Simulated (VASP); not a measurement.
AlNi3, 4 atoms in the cell. The structure is orthorhombic, space group Cmmm (No. 65). The conventional cell has a = 5.147 Å, b = 6.596 Å, c = 2.690 Å, α = 90.00°, β = 90.00°, γ = 90.00°. Within 3.3 Å of Al (site symmetry mmm) lie 12 Ni at 2.49 to 3.30 Å and 2 Al at 2.69 Å. Within 3.3 Å of Ni (site symmetry 2/m) lie 4 Al at 2.49 Å and 10 Ni at 2.49 to 3.30 Å. Within 3.3 Å of Ni (site symmetry mmm) lie 10 Ni at 2.49 to 2.69 Å and 4 Al at 2.57 to 3.30 Å. 

```yaml
Program: VASP 6.6.1
Task: single point
Functional: PBE
Potentials_or_basis: VASP PAW PBE potentials, release 64 (Al, Ni)
Cutoff: 520 eV
k_mesh: 4 × 4 × 6
Occupations: gaussian, width 0.1 eV
Spin: collinear spin, ferromagnetic start
Starting_moments: "[0.0, 2.0, 2.0, 2.0] μB"
Dipole_correction: no
Further_INCAR_settings: ALGO = Fast; EDIFF = 1e-06; NBANDS = 28
```

Potentials or basis: VASP PAW PBE potentials, release 64 (Al, Ni).

The run is started by

```sh
$ cat potpaw_PBE.64/Al/POTCAR potpaw_PBE.64/Ni/POTCAR > POTCAR
$ mpirun -np 1 vasp_std > vasp.out
```

Hardware: 1 thread of Intel(R) Xeon(R) Platinum 8488C (Sapphire Rapids), with other jobs on the host.

**Question.** Estimate the wall time of this run.

**Answer.** Wall time 43 s on 1 thread of Intel(R) Xeon(R) Platinum 8488C (Sapphire Rapids), on a shared host, peak memory 0.19 GiB. Counts: scf iterations 16, k points 28.
